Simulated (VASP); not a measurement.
# Cr (Pm-3m) in VASP: further runs

Cr is run at these levels: RPBE; tasks: single point.

All numbers are computed with VASP 6.6.1; they aren't measurements. Logs are shortened: lines on timing, memory, paths and dates and some standing lists are left out, and cuts for length are marked.

## (1) The cell of the first run

The structure is cubic, space group Pm-3m (No. 221). Conventional cell: a = 2.259 Å, b = 2.259 Å, c = 2.259 Å, α = 90.00°, β = 90.00°, γ = 90.00°. Cr (site symmetry m-3m) has 6 Cr at 2.26 Å within 3.0 Å.

## (2) Single point, RPBE (volume scaled by 0.88)

Input file INCAR:

```
SYSTEM = Cr
PREC     = Accurate       ! precision mode
ENCUT    = 520            ! plane-wave cutoff, eV
EDIFF    = 1E-6           ! SCF threshold, eV
ISMEAR   = -1             ! smearing method
SIGMA    = 0.1            ! smearing width, eV
LREAL    = .False.        ! projectors in reciprocal space
LASPH    = .True.         ! aspherical terms in the spheres
NELM     = 80             ! most SCF steps
ALGO     = Normal         ! electronic algorithm
ISIF     = 2              ! what is computed and relaxed
LWAVE    = .False.        ! write WAVECAR
LCHARG   = .False.        ! write CHGCAR
GGA      = RP             ! functional
NBANDS   = 12             ! bands
```

Input file KPOINTS:

```
Automatic mesh
0
Gamma
  15 15 15
  0 0 0
```

Input file POSCAR:

```
Cr
1.0
    2.2592348951      0.0000000000      0.0000000000
    0.0000000000      2.2592348951      0.0000000000
    0.0000000000      0.0000000000      2.2592348951
Cr
1
Direct
    0.0000000000      0.0000000000      0.0000000000
```

Potentials or basis: VASP PAW PBE potentials, release 64 (Cr_pv).

The run is started by

```console
> cat potpaw_PBE.64/Cr_pv/POTCAR > POTCAR
> mpirun -np 1 vasp_std > vasp.out
```

OUTCAR:

```text
SYSTEM = Cr
   PREC = Accurate
   ENCUT = 520
   EDIFF = 1E-6
   ISMEAR = -1
   LREAL = .False.
   LASPH = .True.
   NELM = 80
   ISIF = 2
   GGA = RP

 ion  position               nearest neighbor table
   1  0.000  0.000  0.000-

  LATTYP: Found a simple cubic cell.
 ALAT       =     2.2592348951

  Lattice vectors:

 A1 = (   2.2592348951,   0.0000000000,   0.0000000000)
 A2 = (   0.0000000000,   2.2592348951,   0.0000000000)
 A3 = (   0.0000000000,   0.0000000000,   2.2592348951)

Analysis of symmetry for initial positions (statically):
=====================================================================
 Subroutine PRICEL returns:
 Original cell was already a primitive cell.

 Routine SETGRP: Setting up the symmetry group for a
 simple cubic supercell.

 Subroutine GETGRP returns: Found 48 space group operations
 (whereof 48 operations were pure point group operations)
 out of a pool of 48 trial point group operations.

The static configuration has the point symmetry O_h .

Analysis of symmetry for dynamics (positions and initial velocities):
=====================================================================
 Subroutine PRICEL returns:
 Original cell was already a primitive cell.

 Routine SETGRP: Setting up the symmetry group for a
 simple cubic supercell.

 Subroutine GETGRP returns: Found 48 space group operations
 (whereof 48 operations were pure point group operations)
 out of a pool of 48 trial point group operations.

The dynamic configuration has the point symmetry O_h .

 Subroutine INISYM returns: Found 48 space group operations
 (whereof 48 operations are pure point group operations),
 and found     1 'primitive' translations

----------------------------------------------------------------------------------------

                                     Primitive cell

  volume of cell :      11.5315

  direct lattice vectors                    reciprocal lattice vectors
     2.259234895  0.000000000  0.000000000     0.442627724  0.000000000  0.000000000
     0.000000000  2.259234895  0.000000000     0.000000000  0.442627724  0.000000000
     0.000000000  0.000000000  2.259234895     0.000000000  0.000000000  0.442627724

  length of vectors
     2.259234895  2.259234895  2.259234895     0.442627724  0.442627724  0.442627724

  position of ions in fractional coordinates (direct lattice)
     0.000000000  0.000000000  0.000000000

  ion indices of the primitive-cell ions
   primitive index   ion index
                 1           1

----------------------------------------------------------------------------------------

 KPOINTS: Automatic mesh

Automatic generation of k-mesh.
 Grid dimensions read from file:
 generate k-points for:   15   15   15

 Generating k-lattice:

  Cartesian coordinates                     Fractional coordinates (reciprocal lattice)
     0.029508515  0.000000000  0.000000000     0.066666667  0.000000000  0.000000000
     0.000000000  0.029508515  0.000000000     0.000000000  0.066666667  0.000000000
     0.000000000  0.000000000  0.029508515     0.000000000  0.000000000  0.066666667

  Length of vectors
     0.029508515  0.029508515  0.029508515

  Shift w.r.t. Gamma in fractional coordinates (k-lattice)
     0.000000000  0.000000000  0.000000000

 Subroutine IBZKPT returns following result:
 ===========================================

 Found    120 irreducible k-points:

 Following reciprocal coordinates:
            Coordinates               Weight
  0.000000  0.000000  0.000000      1.000000
  0.066667  0.000000  0.000000      6.000000
  0.133333  0.000000  0.000000      6.000000
  0.200000  0.000000  0.000000      6.000000
  0.266667  0.000000  0.000000      6.000000
  0.333333  0.000000  0.000000      6.000000
[... 16 lines left out ...]
  0.266667  0.200000  0.000000     24.000000
  0.333333  0.200000  0.000000     24.000000
 [... further k-points ...]
   k-points           NKPTS =    120   k-points in BZ     NKDIM =    120   number of bands    NBANDS=     12
   number of dos      NEDOS =    301   number of ions     NIONS =      1
   total plane-waves  NPLWV =   5832
   dimension x,y,z NGX =    18 NGY =   18 NGZ =   18
   dimension x,y,z NGXF=    36 NGYF=   36 NGZF=   36
   ions per type =               1
   NGX,Y,Z   is equivalent  to a cutoff of  13.25, 13.25, 13.25 a.u.
   NGXF,Y,Z  is equivalent  to a cutoff of  26.49, 26.49, 26.49 a.u.
 SYSTEM =  Cr
   PREC   = accura    normal or accurate (medium, high low for compatibility)
   ISTART =      0    job   : 0-new  1-cont  2-samecut
   ICHARG =      2    charge: 1-file 2-atom 10-const
   ISPIN  =      1    spin polarized calculation?
   LNONCOLLINEAR =      F non collinear calculations
   LSORBIT =      F    spin-orbit coupling
   LASPH  =      T    aspherical Exc in radial PAW
   ENCUT  =  520.0 eV  38.22 Ry    6.18 a.u.   4.20  4.20  4.20*2*pi/ulx,y,z
   NELM   =     80;   NELMIN=  2; NELMDL= -5     # of ELM steps
   EDIFF  = 0.1E-05   stopping-criterion for ELM
   LREAL  =      F    real-space projection
   EDIFFG = 0.1E-04   stopping-criterion for IOM
   NSW    =      0    number of steps for IOM
   IBRION =     -1    ionic relax: 0-MD 1-quasi-New 2-CG
   NFREE  =      0    steps in history (QN), initial steepest desc. (CG)
   ISIF   =      2    stress and relaxation
   ISYM   =      2    0-nonsym 1-usesym 2-fastsym
   POTIM  = 0.5000    time-step for ionic-motion
   TEBEG  =    0.0;   TEEND  =   0.0 temperature during run
   PSTRESS=    0.0 pullay stress
   NELECT =      12.0000    total number of electrons
   NUPDOWN=      -1.0000    fix difference up-down
   EMIN   =  10.00;   EMAX   =-10.00  energy-range for DOS
   EFERMI =   0.00;   METHOD = LEGACY
   ISMEAR =    -1;   SIGMA  =   0.10  broadening in eV -4-tet -1-fermi 0-gaus
   EFERMI_NEDOS =   21; number of points for ismear=-14 and -15
   IALGO  =     38    algorithm
   IMIX   =      4    mixing-type and parameters
     AMIX     =   0.40;   BMIX     =  1.00
     AMIX_MAG =   1.60;   BMIX_MAG =  1.00
  volume/ion in A,a.u.               =      11.53        77.82
  Fermi-wavevector in a.u.,A,eV,Ry     =   1.658978  3.135013 37.446046  2.752207
  Thomas-Fermi vector in A             =   2.746466
   LORBIT       =      0    0 simple, 1 ext, 2 COOP (PROOUT), +10 PAW based schemes
   GGA     = RP    functional components
   LHFCALC =     F    Hartree Fock is set to
   AEXX    =    0.0000 exact exchange contribution
   IVDW    =     0    specifies the selected vdW correction
   LEPSILON=     F    determine dielectric tensor
   LRPA    =     F    only Hartree local field effects (RPA)
 non-spin polarized calculation
  energy-cutoff  :      520.00
  volume of cell :       11.53
 maximum number of plane-waves:       320
 NGX is ok and might be reduce to    18
   NGX =  9   NGY =  9   NGZ =  9

 number of electron      11.9999994 magnetization

 Free energy of the ion-electron system (eV)
  ---------------------------------------------------
  ext. energy  EPLUGINS =         0.00000000
  ---------------------------------------------------
  free energy    TOTEN  =        -7.86138015 eV

  energy without entropy =       -7.81423686  energy(sigma->0) =       -7.83780851

 E-fermi :  11.2063     XC(G=0): -13.4330

 val. band max:       11.2036666445   @ k =   0.4667   0.3333   0.2000
 cond. band min:      11.2500218010   @ k =   0.4000   0.2667   0.0667
 fundamental gap:      0.0463551564
 Fermi energy:        11.2063073906

 k-point     1 :       0.0000    0.0000    0.0000
  band No.  band energies     occupation
      1     -31.2375      2.00000
      2     -31.2375      2.00000
      3     -31.2375      2.00000
      4       3.4724      2.00000
      5       7.5739      2.00000
      6       7.5739      2.00000
      7      14.0527      0.00000
      8      14.0527      0.00000
      9      14.0527      0.00000
     10      18.8819      0.00000
     11      32.1852      0.00000
     12      32.1852      0.00000

 k-point     2 :       0.0667    0.0000    0.0000
  band No.  band energies     occupation
      1     -31.3009      2.00000
      2     -31.2321      2.00000
      3     -31.2321      2.00000
      4       3.6277      2.00000
      5       7.6091      2.00000
      6       7.6964      2.00000
      7      13.9372      0.00000
      8      13.9372      0.00000
      9      14.0615      0.00000
     10      18.8817      0.00000
     11      30.8436      0.00000
     12      32.4233      0.00000

 k-point     3 :       0.1333    0.0000    0.0000
  band No.  band energies     occupation
      1     -31.4781      2.00000
      2     -31.2168      2.00000
      3     -31.2168      2.00000
      4       4.0736      2.00000
      5       7.7099      2.00000
      6       8.0521      2.00000
      7      13.6215      0.00000
      8      13.6215      0.00000
      9      14.0865      0.00000
     10      18.8815      0.00000
     11      28.3818      0.00000
     12      33.1084      0.00000

 k-point     4 :       0.2000    0.0000    0.0000
  band No.  band energies     occupation
      1     -31.7347      2.00000
      2     -31.1943      2.00000
      3     -31.1943      2.00000
      4       4.7552      2.00000
      5       7.8617      2.00000
      6       8.5998      2.00000
      7      13.1816      0.00000
      8      13.1816      0.00000
      9      14.1234      0.00000
     10      18.8809      0.00000
     11      25.8724      0.00000
     12      34.1687      0.00000

 k-point     5 :       0.2667    0.0000    0.0000
  band No.  band energies     occupation
      1     -32.0230      2.00000
      2     -31.1683      2.00000
      3     -31.1683      2.00000
      4       5.5954      2.00000
      5       8.0415      2.00000
      6       9.2546      2.00000
      7      12.7079      0.00000
      8      12.7079      0.00000
      9      14.1661      0.00000
     10      18.8798      0.00000
     11      23.5978      0.00000
     12      34.8831      0.00000
[... 228 lines left out ...]
      1     -32.5761      2.00000
      2     -31.3373      2.00000
      3     -31.0938      2.00000
      4       8.2620      2.00000
      5       8.8953      2.00000
      6       9.2651      2.00000
      7      11.8750      0.00249
      8      13.2798      0.00000
      9      13.8930      0.00000
     10      18.8610      0.00000
     11      19.6245      0.00000
     12      32.0642      0.00000

 k-point    22 :       0.2000    0.2000    0.0000
  band No.  band energies     occupation
      1     -31.7035      2.00000
      2     -31.6565      2.00000
      3     -31.1521      2.00000
      4       5.8494      2.00000
      5       8.4429      2.00000
      6       9.3179      2.00000
      7      12.3936      0.00001
      8      13.1875      0.00000
      9      13.4074      0.00000
     10      18.8810      0.00000
     11      26.3893      0.00000
     12      27.9595      0.00000

 k-point    23 :       0.2667    0.2000    0.0000
  band No.  band energies     occupation
      1     -31.9637      2.00000
      2     -31.6451      2.00000
      3     -31.1267      2.00000
      4       6.4931      2.00000
      5       8.6107      2.00000
      6       9.8750      2.00000
      7      12.2362      0.00007
      8      12.8213      0.00000
      9      13.3893      0.00000
     10      18.8806      0.00000
     11      24.4823      0.00000
     12      28.3295      0.00000

 k-point    24 :       0.3333    0.2000    0.0000
  band No.  band energies     occupation
      1     -32.2263      2.00000
      2     -31.6146      2.00000
      3     -31.1023      2.00000
      4       7.1276      2.00000
      5       8.7038      2.00000
      6      10.1568      1.99994
      7      12.4245      0.00001
      8      12.6374      0.00000
      9      13.4421      0.00000
     10      18.8795      0.00000
     11      22.4307      0.00000
     12      29.1708      0.00000

 [... further k-points ...]
[... 5 lines left out ...]
  --------------------------------------------------------------------------------------
  -------------------------------------------------------------------------------------
  Total        2.1703007      2.1703007      2.1703007     -0.0000000      0.0000000     -0.0000000
  in kB      301.5409696    301.5409696    301.5409696     -0.0000000      0.0000000     -0.0000000
  external PRESSURE =     301.5409696 kB  Pullay stress =       0.0000000 kB

 VOLUME and BASIS-vectors are now :
 -----------------------------------------------------------------------------
  energy-cutoff  :      520.00
  volume of cell :       11.53
      direct lattice vectors                 reciprocal lattice vectors
     2.259234895  0.000000000  0.000000000     0.442627724  0.000000000  0.000000000
     0.000000000  2.259234895  0.000000000     0.000000000  0.442627724  0.000000000
     0.000000000  0.000000000  2.259234895     0.000000000  0.000000000  0.442627724

 POSITION                                       TOTAL-FORCE (eV/Angst)
 -----------------------------------------------------------------------------------
      0.00000      0.00000      0.00000         0.000000      0.000000      0.000000
 -----------------------------------------------------------------------------------
    total drift:                               -0.000000      0.000000      0.000000

  FREE ENERGIE OF THE ION-ELECTRON SYSTEM (eV)
  ---------------------------------------------------
  free  energy   TOTEN  =        -7.8613801527 eV

  energy  without entropy=       -7.8142368637  energy(sigma->0) =       -7.83780851
```

Wall time 8 s (1 thread of Intel Xeon 6975P-C (Granite Rapids), shared host); peak memory 0.12 GiB.

What came out:

```
Free energy            : -7.8614 eV
Pressure               : 30.2 GPa
Band gap on the k mesh : zero (band 6 reaches 12.36 eV, above the bottom of band 7 at 10.39 eV)
```

Levels at points of the mesh, in eV from the Fermi level:
```tsv
k point	band 3	band 4	band 5	band 6	band 7	band 8	band 9	band 10
(0.00, 0.00, 0.00)	-42.44	-7.73	-3.63	-3.63	2.85	2.85	2.85	7.68
```

Caveat: the PAW data sets were made with another functional, which shifts forces and pressure a little; the run has no spin polarisation.

[end of part 1 of 2]
